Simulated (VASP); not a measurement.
# TcS2 (P-3m1) in VASP: single point with LDA+U

Aim: the single point of TcS2 with LDA+U.

Program: VASP 6.6.1. These are calculated values, not measurements. Logs are shortened: lines on timing, memory, paths and dates and some standing lists are left out, and cuts for length are marked.

## 1. The cell of the first run

Symmetry: P-3m1, No. 164, trigonal system. The conventional cell has a = 3.557 Å, b = 3.557 Å, c = 5.738 Å, α = 90.00°, β = 90.00°, γ = 120.00°. Within 3.3 Å of Tc (site symmetry -3m) lie 6 S at 2.51 Å. S (site symmetry 3m) has 3 Tc at 2.51 Å within 3.3 Å.

## 2. Single point, LDA+U, collinear spin

INCAR

```
SYSTEM = TcS2
ALGO     = Normal         ! electronic algorithm
EDIFF    = 1E-6           ! SCF threshold, eV
ENCUT    = 500            ! plane-wave cutoff, eV
GGA_COMPAT= .False.      
ISIF     = 2              ! what is computed and relaxed
ISMEAR   = 0              ! smearing method
ISPIN    = 2              ! spin polarisation
LASPH    = .True.         ! aspherical terms in the spheres
LCHARG   = .False.        ! write CHGCAR
LDAU     = .True.         ! DFT+U
LDAUJ    = 0 0          
LDAUL    = 2 -1           ! shell
LDAUPRINT= 1            
LDAUTYPE = 2            
LDAUU    = 1 0            ! U, eV
LMAXMIX  = 4              ! l up to which the mixer works
LORBIT   = 11             ! projections on sites
LREAL    = .False.        ! projectors in reciprocal space
LWAVE    = .False.        ! write WAVECAR
MAGMOM   = 3 3 0 0 0 0    ! initial moments
NBANDS   = 38             ! bands
NELM     = 200            ! most SCF steps
PREC     = Accurate       ! precision mode
SIGMA    = 0.05           ! smearing width, eV
```

KPOINTS

```
k-points
0
Gamma
  6 6 6
  0 0 0
```

POSCAR

```
TcS2
1.0
    3.5568188700      0.0000000000      0.0000000000
   -1.7784094300      3.0802955000      5.7378870400
    0.0000000000      0.0000000000     11.4757740800
Tc S
2 4
Direct
    0.0000000000      0.0000000000      0.0000000000
    0.0000000000      0.0000000000      0.5000000000
    0.3333333333      0.6666666667      0.7926666667
    0.6666666667      0.3333333333      0.2073333333
    0.3333333333      0.6666666667      0.2926666667
    0.6666666667      0.3333333333      0.7073333333
```

Potentials or basis: VASP PAW LDA potentials, release 64 (Tc_pv, S).

Started as:

```bash
$ cat potpaw_LDA.64/Tc_pv/POTCAR potpaw_LDA.64/S/POTCAR > POTCAR
$ mpirun -np 1 vasp_std > vasp.out
```

OUTCAR:

```text
SYSTEM = TcS2
   EDIFF = 1E-6
   ENCUT = 500
   ISIF = 2
   ISMEAR = 0
   ISPIN = 2
   LASPH = .True.
   LORBIT = 11
   LREAL = .False.
   NELM = 200
   PREC = Accurate

 ion  position               nearest neighbor table
   1  0.000  0.000  0.000-   5 2.51   6 2.51   3 2.51   4 2.51   6 2.51   5 2.51
   2  0.000  0.000  0.500-   3 2.51   4 2.51   5 2.51   6 2.51   4 2.51   3 2.51
   3  0.333  0.667  0.793-   2 2.51   1 2.51   2 2.51
   4  0.667  0.333  0.207-   2 2.51   1 2.51   2 2.51
   5  0.333  0.667  0.293-   1 2.51   2 2.51   1 2.51
   6  0.667  0.333  0.707-   1 2.51   2 2.51   1 2.51

  LATTYP: Found a body centered orthorhombic cell.
 ALAT       =     3.5568188700
 B/A-ratio  =     1.7320508086
 C/A-ratio  =     3.2264150915

  Lattice vectors:

 A1 = (   1.7784094400,   3.0802955000,  -5.7378870400)
 A2 = (  -1.7784094400,  -3.0802955000,  -5.7378870400)
 A3 = (  -1.7784094300,   3.0802955000,   5.7378870400)

Analysis of symmetry for initial positions (statically):
=====================================================================
 Subroutine PRICEL returns following result:

  LATTYP: Found a hexagonal cell.
 ALAT       =     3.5568188742
 C/A-ratio  =     1.6132075439
[... 12 lines left out ...]
 Subroutine GETGRP returns: Found  4 space group operations
 (whereof  4 operations were pure point group operations)
 out of a pool of  8 trial point group operations.

The static configuration has the point symmetry C_2h.

Analysis of symmetry for dynamics (positions and initial velocities):
=====================================================================
 Subroutine PRICEL returns following result:

  LATTYP: Found a hexagonal cell.
 ALAT       =     3.5568188742
 C/A-ratio  =     1.6132075439
[... 12 lines left out ...]
 Subroutine GETGRP returns: Found  4 space group operations
 (whereof  4 operations were pure point group operations)
 out of a pool of  8 trial point group operations.

The dynamic configuration has the point symmetry C_2h.

Analysis of structural, dynamic, and magnetic symmetry:
=====================================================================
 Subroutine PRICEL returns following result:

  LATTYP: Found a hexagonal cell.
[... 224 lines left out ...]
  o =  0.4812  v = -0.5139  0.0000  0.0000  0.8578 -0.0000  0.0000  0.0000  0.0000  0.0000  0.0000      0.0000  0.0000  0.0000  0.0000  0.0000  0.0000  0.0000  0.0000  0.0000  0.0000
  o =  0.7748  v =  0.0000 -0.0193  0.9995  0.0000 -0.0255  0.0000  0.0000  0.0000  0.0000  0.0000      0.0000  0.0000  0.0000  0.0000  0.0000  0.0000  0.0000  0.0000  0.0000  0.0000
  o =  0.8143  v = -0.0000  0.5110  0.0318 -0.0000  0.8590  0.0000  0.0000  0.0000  0.0000  0.0000      0.0000  0.0000  0.0000  0.0000  0.0000  0.0000  0.0000  0.0000  0.0000  0.0000
  o =  0.8201  v =  0.8578  0.0000 -0.0000  0.5139  0.0000  0.0000  0.0000  0.0000  0.0000  0.0000      0.0000  0.0000  0.0000  0.0000  0.0000  0.0000  0.0000  0.0000  0.0000  0.0000

 number of electron      49.9999997 magnetization       4.1990924

 Free energy of the ion-electron system (eV)
  ---------------------------------------------------
  ext. energy  EPLUGINS =         0.00000000
  ---------------------------------------------------
  free energy    TOTEN  =       -40.44504335 eV

  energy without entropy =      -40.43926926  energy(sigma->0) =      -40.44215631

 E-fermi :   4.8140     XC(G=0): -10.3580

 val. band max:        4.8135812194   @ k =   0.3333   0.3333   0.5000
 cond. band min:       4.8162594233   @ k =   0.1667  -0.0000   0.1667
 fundamental gap:      0.0026782039
 Fermi energy:         4.8140479068

 spin component 1

 k-point     1 :       0.0000    0.0000    0.0000
  band No.  band energies     occupation
      1     -34.8292      1.00000
      2     -34.7934      1.00000
      3     -34.7767      1.00000
      4     -34.7615      1.00000
      5     -34.7227      1.00000
      6     -34.7121      1.00000
[... 1913 lines left out ...]
     36      12.5404      0.00000
     37      13.4640      0.00000

 [... further k-points ...]

 [bands above 37 left out]

------------------------ aborting loop because EDIFF is reached ----------------------------------------

  FORCE on cell =-STRESS in cart. coord.  units (eV):
  Direction    XX          YY          ZZ          XY          YZ          ZX
  --------------------------------------------------------------------------------------
  -------------------------------------------------------------------------------------
  Total      -13.5910729    -13.2877735    -11.6017690     -0.0000000      0.0129259      0.0000000
  in kB     -173.1921506   -169.3271817   -147.8422885     -0.0000003      0.1647160      0.0000000
  external PRESSURE =    -163.4538736 kB  Pullay stress =       0.0000000 kB

 VOLUME and BASIS-vectors are now :
 -----------------------------------------------------------------------------
  energy-cutoff  :      500.00
  volume of cell :      125.73
      direct lattice vectors                 reciprocal lattice vectors
     3.556818870  0.000000000  0.000000000     0.281150105  0.162322088  0.000000000
    -1.778409430  3.080295500  5.737887040     0.000000000  0.324644178  0.000000000
     0.000000000  0.000000000 11.475774080     0.000000000 -0.162322089  0.087140091

 POSITION                                       TOTAL-FORCE (eV/Angst)
 -----------------------------------------------------------------------------------
      0.00000      0.00000      0.00000        -0.000000      0.000000      0.000000
      0.00000      0.00000      5.73789        -0.000000      0.000000      0.000000
      0.00000      2.05353     12.92172         0.000000      0.002706     -1.478701
      1.77841      1.02677      4.29194        -0.000000     -0.002706      1.478701
      0.00000      2.05353      7.18383         0.000000      0.002706     -1.478701
      1.77841      1.02677     10.02983        -0.000000     -0.002706      1.478701
 -----------------------------------------------------------------------------------
    total drift:                               -0.000000      0.000000      0.000000

  FREE ENERGIE OF THE ION-ELECTRON SYSTEM (eV)
  ---------------------------------------------------
  free  energy   TOTEN  =       -40.4450433487 eV

  energy  without entropy=      -40.4392692620  energy(sigma->0) =      -40.44215631

 total charge

# of ion       s       p       d       tot
------------------------------------------
    1        0.342   6.364   4.869  11.575
    2        0.342   6.364   4.869  11.575
    3        1.359   2.252   0.000   3.611
    4        1.359   2.252   0.000   3.611
    5        1.359   2.252   0.000   3.611
    6        1.359   2.252   0.000   3.611
--------------------------------------------------
tot          6.120  21.734   9.738  37.592

 magnetization (x)

# of ion       s       p       d       tot
------------------------------------------
    1        0.029   0.025   1.822   1.876
    2        0.029   0.025   1.822   1.876
    3        0.002   0.028   0.000   0.029
    4        0.002   0.028   0.000   0.029
    5        0.002   0.028   0.000   0.029
    6        0.002   0.028   0.000   0.029
--------------------------------------------------
tot          0.065   0.161   3.645   3.870
```

OSZICAR:

```text
N       E                     dE             d eps       ncg     rms          rms(c)
DAV:   1     0.416221295825E+03    0.41622E+03   -0.25182E+04 11328   0.116E+03
DAV:   2    -0.200134926667E+02   -0.43623E+03   -0.41769E+03 11968   0.295E+02
DAV:   3    -0.428193576695E+02   -0.22806E+02   -0.22358E+02 12748   0.701E+01
DAV:   4    -0.432423937962E+02   -0.42304E+00   -0.42216E+00 12280   0.102E+01
DAV:   5    -0.432509175264E+02   -0.85237E-02   -0.85222E-02 12530   0.144E+00    0.212E+01
DAV:   6    -0.421578802393E+02    0.10930E+01   -0.18163E+01 11348   0.263E+01    0.136E+01
DAV:   7    -0.405793076492E+02    0.15786E+01   -0.70251E+00 11024   0.179E+01    0.677E+00
DAV:   8    -0.404444053014E+02    0.13490E+00   -0.76237E-01 11778   0.449E+00    0.291E+00
DAV:   9    -0.404467613669E+02   -0.23561E-02   -0.67121E-02 11718   0.135E+00    0.907E-01
DAV:  10    -0.404455122367E+02    0.12491E-02   -0.71309E-03 11812   0.468E-01    0.485E-01
DAV:  11    -0.404450409171E+02    0.47132E-03   -0.32553E-03 11806   0.333E-01    0.152E-01
DAV:  12    -0.404450466933E+02   -0.57762E-05   -0.27075E-04 11856   0.907E-02    0.677E-02
DAV:  13    -0.404450441316E+02    0.25617E-05   -0.30536E-05 12086   0.245E-02    0.327E-02
DAV:  14    -0.404450433487E+02    0.78295E-06   -0.66294E-06 10798   0.133E-02
   1 F= -.40445043E+02 E0= -.40442156E+02  d E =-.577409E-02  mag=     4.1980
```

Run time: 8.4 min. Hardware: 1 thread of Intel Xeon 6975P-C (Granite Rapids), shared host; peak memory 0.54 GiB.

What came out:

```
Free energy                                           : -40.4450 eV
Pressure                                              : -16.3 GPa
Largest force                                         : 1.479 eV/Å
Net moment                                            : 4.20 μB per cell
Site moments                                          : Tc +1.88; S +0.03 μB
Valence electrons inside the program's atomic spheres : Tc 11.57; S 3.61
```

Forces on the atoms (eV/Å):
```
Tc   0.000  0.000  0.000
Tc   0.000  0.000  0.000
S    0.000  0.003 -1.479
S    0.000 -0.003  1.479
S    0.000  0.003 -1.479
S    0.000 -0.003  1.479
```

Levels at points of the mesh, in eV from the Fermi level:
Spin up:
| k point | band 24 | band 25 | band 26 | band 27 | band 28 | band 29 | band 30 | band 31 |
| --- | --- | --- | --- | --- | --- | --- | --- | --- |
| (0.00, 0.00, 0.00) | -0.93 | -0.42 | -0.34 | -0.34 | -0.17 | 2.38 | 2.53 | 2.53 |
| (0.50, 0.00, 0.00) | -1.30 | -0.98 | -0.98 | -0.44 | -0.36 | 2.38 | 2.60 | 2.94 |
| (0.00, 0.50, 0.00) | -0.99 | -0.53 | -0.52 | -0.35 | -0.19 | 2.60 | 2.87 | 2.88 |
| (0.00, 0.00, 0.50) | -1.26 | -0.24 | -0.24 | -0.18 | -0.18 | 2.40 | 2.40 | 2.69 |
| (0.00, 0.50, 0.50) | -0.92 | -0.07 | -0.07 | 0.44 | 0.44 | 1.67 | 1.67 | 2.27 |
| (0.50, 0.00, 0.50) | -0.90 | -0.69 | -0.69 | -0.09 | -0.09 | 1.84 | 1.84 | 2.77 |
Spin down:
| k point | band 21 | band 22 | band 23 | band 24 | band 25 | band 26 |
| --- | --- | --- | --- | --- | --- | --- |
| (0.00, 0.00, 0.00) | -0.29 | -0.28 | -0.25 | -0.24 | -0.10 | 0.41 |
| (0.50, 0.00, 0.00) | -1.35 | -1.19 | -0.61 | -0.39 | 0.87 | 0.88 |
| (0.00, 0.50, 0.00) | -0.43 | -0.43 | -0.39 | -0.30 | -0.29 | 0.89 |
| (0.00, 0.00, 0.50) | -1.40 | -1.40 | -0.15 | -0.15 | 0.90 | 0.90 |
| (0.00, 0.50, 0.50) | -0.72 | -0.72 | -0.26 | -0.26 | 0.97 | 0.97 |
| (0.50, 0.00, 0.50) | -1.88 | -1.88 | 0.42 | 0.42 | 1.00 | 1.00 |

Eigenvalues of the final occupation matrices:
| site | spin | trace | eigenvalues |
| --- | --- | --- | --- |
| site 1 d | 1 | 3.37 | 0.48 0.48 0.77 0.81 0.82 |
| site 1 d | 2 | 1.54 | 0.24 0.24 0.25 0.41 0.41 |
| site 2 d | 1 | 3.37 | 0.48 0.48 0.77 0.81 0.82 |
| site 2 d | 2 | 1.54 | 0.24 0.24 0.25 0.41 0.41 |

Caveat: the cell stands under tension; forces of over 1 eV/Å act on the atoms, so gaps and moduli don't describe the material at rest.
